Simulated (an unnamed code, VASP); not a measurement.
## Li2W in VASP and in the unnamed code

The input INCAR:

```
SYSTEM = Li2W
PREC = Accurate
ENCUT = 1000
EDIFF = 1E-6
ISMEAR = 0
SIGMA = 0.2
LREAL = .False.
LASPH = .True.
NELM = 300
ALGO = All
ISIF = 2
LWAVE = .False.
LCHARG = .True.
GGA = PE
LVHAR = .True.
NBANDS = 29
GGA_COMPAT = .False.
ISEARCH = 1
KPAR = 4
```

File KPOINTS:

```
regular mesh
0
Gamma
  8 6 4
  0 0 0
```

POSCAR

```
Li2W
1.0
    2.7249714222      0.0000000000      0.0000000000
    0.0000000000      4.7197889524      0.0000000000
    0.0000000000      0.0000000000      7.6680407990
Li W
4 2
Direct
    0.5000000000      0.1666666667      0.8163565930
    0.0000000000      0.6666666667      0.8163565930
    0.5000000000      0.1666666667      0.1836434070
    0.0000000000      0.6666666667      0.1836434070
    0.0000000000      0.3333333333      0.5000000000
    0.5000000000      0.8333333333      0.5000000000
```

Input for the unnamed code:

```yaml
crystal:
  lattice:
    - [2.7249714222, 0.0, 0.0]
    - [0.0, 4.7197889524, 0.0]
    - [0.0, 0.0, 7.668040799]
  atoms:
    - { symbol: Li, position: [0.5, 0.1666666667, 0.816356593] }
    - { symbol: Li, position: [0.0, 0.6666666667, 0.816356593] }
    - { symbol: Li, position: [0.5, 0.1666666667, 0.183643407] }
    - { symbol: Li, position: [0.0, 0.6666666667, 0.183643407] }
    - { symbol: W, position: [0.0, 0.3333333333, 0.5] }
    - { symbol: W, position: [0.5, 0.8333333333, 0.5] }
basis:
  ecutwfc: 420
kpoints:
  mp_grid: { grid: [8, 6, 4] }
hamiltonian:
  xc: pbe
scf:
  occupations: { method: gaussian, width: 0.2 }
  lower_state_search: "off"
output:
  forces: true
  stress: true
  eigenvalues: true
```

Alike in both runs: task single point; functional PBE; k mesh 8 × 6 × 4; occupations gaussian, width 0.2 eV; no spin polarisation.

```csv
,VASP,unnamed code
version,VASP 6.6.1,unnamed code
potentials or method,"VASP PAW PBE potentials, release 64 (Li_sv, W_sv)","scalar-relativistic, plane waves, PAW"
plane-wave cutoff (eV),1000,420
valence electrons in the cell,40,40
```

```tsv
	VASP	unnamed code	unnamed code less VASP
gap on the k mesh at the Fermi level (eV)	none	none	-
pressure (GPa)	0.2	0.1	-0.11
traceless stress, the component that is largest in VASP (GPa)	0.74	0.66	-0.078
rms of the force components (eV/Å)	0.004	0.001	-0.0027
```

Atom by atom the forces differ by 0.003 eV/Å (rms over components). A gap of «none» marks a metal or a gap that the smearing closes. With one functional, cell and mesh, what is left measures potentials, basis and numerics.

Neither program's run includes spin-orbit coupling.

Cost of the runs:

- unnamed code: 6.9 s of wall time on 1 thread of an Intel Xeon Platinum 8488C (Sapphire Rapids), started by `dft run input.yaml --threads 1 --pin off --max-ram 2048MiB --backend cpu --events-out ev --progress --plain --runs-dir out`.

Each time is that of a single run on a shared host, so it is rough. A time includes anything else that the run computed. The unnamed code was a development build.
